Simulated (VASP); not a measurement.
Write the native input for VASP 6.6.1 that does the following.

| Quantity | Value |
| --- | --- |
| Task | single point |
| Functional | r2SCAN |
| Potentials or basis | VASP PAW PBE potentials, release 64 (Os) |
| Cutoff | 520 eV |
| k mesh | 20 × 20 × 20 |
| Occupations | gaussian, width 0.1 eV |
| Spin | no spin polarisation |
| Dipole correction | no |
| Further INCAR settings | ALGO = Normal; EDIFF = 1e-07; NBANDS = 10 |

Crystal: Os.

```
Os
1.0
    -1.53536    1.53536    1.53536
     1.53536   -1.53536    1.53536
     1.53536    1.53536   -1.53536
Os
1
Direct
  0.00000 0.00000 0.00000
```

This isn't the form of Os at room conditions, which is hcp.

The input as run:

POSCAR

```
Os
1.0
   -1.5353601113      1.5353601113      1.5353601113
    1.5353601113     -1.5353601113      1.5353601113
    1.5353601113      1.5353601113     -1.5353601113
Os
1
Direct
    0.0000000000      0.0000000000      0.0000000000
```

INCAR.step1

```
PREC     = Accurate       # precision mode
ENCUT    = 520            # plane-wave cutoff, eV
ISMEAR   = 0              # smearing method
SIGMA    = 0.1            # smearing width, eV
LREAL    = F              # projectors in reciprocal space
LASPH    = T              # aspherical terms in the spheres
NELM     = 60             # most SCF steps
NBANDS   = 10             # bands
GGA      = PE             # functional
ALGO     = Normal         # electronic algorithm
EDIFF    = 1E-4           # SCF threshold, eV
LWAVE    = T              # write WAVECAR
LCHARG   = F              # write CHGCAR
```

INCAR.step2

```
PREC     = Accurate       # precision mode
ENCUT    = 520            # plane-wave cutoff, eV
EDIFF    = 1E-7           # SCF threshold, eV
ISMEAR   = 0              # smearing method
SIGMA    = 0.1            # smearing width, eV
LREAL    = F              # projectors in reciprocal space
LASPH    = T              # aspherical terms in the spheres
NELM     = 60             # most SCF steps
ALGO     = Normal         # electronic algorithm
ISIF     = 2              # what is computed and relaxed
LWAVE    = F              # write WAVECAR
LCHARG   = F              # write CHGCAR
METAGGA  = R2SCAN         # meta-GGA
LMIXTAU  = T            
NBANDS   = 10             # bands
ISTART   = 1
```

KPOINTS

```
regular mesh
0
Gamma
  20 20 20
```

Potentials or basis: VASP PAW PBE potentials, release 64 (Os).

The run is started by

```console
$ cat potpaw_PBE.64/Os/POTCAR > POTCAR
$ cp INCAR.step1 INCAR
$ mpirun -np 1 vasp_std > vasp.out
$ cp INCAR.step2 INCAR
$ mpirun -np 1 vasp_std > vasp.out
```

It gave:

| Property | Result |
| --- | --- |
| Pressure | 1.2 GPa |
| Band gap on the k mesh | zero (bands 4 and 5 overlap by 4.64 eV) |

Caveat: the PAW data sets were made with another functional, which shifts forces and pressure a little; spin-orbit coupling is left out, which moves the levels of the heavy elements.

It took 77 s on 1 thread of Intel(R) Xeon(R) 6975P-C (Granite Rapids), with other jobs on the host, peak memory 0.15 GiB.
